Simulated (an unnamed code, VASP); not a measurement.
Two plane-wave programs on BiIr

Contents of INCAR:

```
PREC = Accurate
ENCUT = 500
EDIFF = 1E-6
ISMEAR = 0
SIGMA = 0.05
LREAL = False
LASPH = True
NELM = 120
ALGO = Normal
ISIF = 2
LWAVE = False
LCHARG = True
GGA = PE
LELF = True
LVHAR = True
NBANDS = 19
GGA_COMPAT = False
```

Contents of KPOINTS:

```
regular mesh
0
Gamma
  10 10 10
```

POSCAR

```
BiIr
1.0
   -0.0106985523      3.1046043682      3.0538032853
    3.0546358441      0.0134513288      3.0296534042
    3.0826376882      3.1084563312     -0.0145505154
Ir Bi
1 1
Direct
    0.0049288616     -0.0001958395     -0.0070979919
    0.2450711384      0.2501958395      0.2570979919
```

Input for the unnamed code:

```yaml
crystal:
  lattice:
    - [-0.0106985523, 3.1046043682, 3.0538032853]
    - [3.0546358441, 0.0134513288, 3.0296534042]
    - [3.0826376882, 3.1084563312, -0.0145505154]
  atoms:
    - { symbol: Ir, position: [0.0049288616, -0.0001958395, -0.0070979919] }
    - { symbol: Bi, position: [0.2450711384, 0.2501958395, 0.2570979919] }
basis:
  ecutwfc: 420
  ecutrho_ratio: 4
kpoints:
  mp_grid: { grid: [10, 10, 10] }
hamiltonian:
  xc: pbe
scf:
  occupations: { method: gaussian, width: 0.05 }
output:
  forces: true
  stress: true
  eigenvalues: true
```

Change from the starting cell: all atoms moved at random (sigma 0.03 Å), cell strained at random (1 %).

Alike in both runs: task single point; functional PBE; k mesh 10 × 10 × 10; occupations gaussian, width 0.05 eV; no spin polarisation.

|  | VASP | unnamed code |
| --- | --- | --- |
| version | VASP 6.6.1 | unnamed code |
| potentials or method | VASP PAW PBE potentials, release 64 (Ir, Bi_d), cutoff 500 eV | scalar-relativistic, plane waves, PAW |
| valence electrons in the cell | 24 | 32 |

```csv
,VASP,unnamed code,unnamed code less VASP
gap on the k mesh at the Fermi level (eV),none,none,-
pressure (GPa),-0.4,-0.4,-0.04
"traceless stress, the component that is largest in VASP (GPa)",-1.80,-1.78,+0.022
rms of the force components (eV/Å),0.302,0.298,-0.0034
```

Atom by atom the forces differ by 0.003 eV/Å (rms over components). A gap of «none» marks a metal or a gap that the smearing closes. VASP's potentials hold 24 valence electrons a cell and the unnamed code's 32, so a difference there can come from the potentials and not from the codes.

Spin-orbit coupling is off throughout.

Run times:

- unnamed code: 20 s of wall time on 2 threads of an Arm Neoverse V2, started by `dft run input.yaml --threads 2 --pin off --max-ram 2662MiB --backend cpu --events-out ev --progress --plain --runs-dir out`.

Each run was timed once on a host shared with other jobs, which can slow it. A time includes anything else that the run computed. The unnamed code was a development build. These times show the scale of the cost.
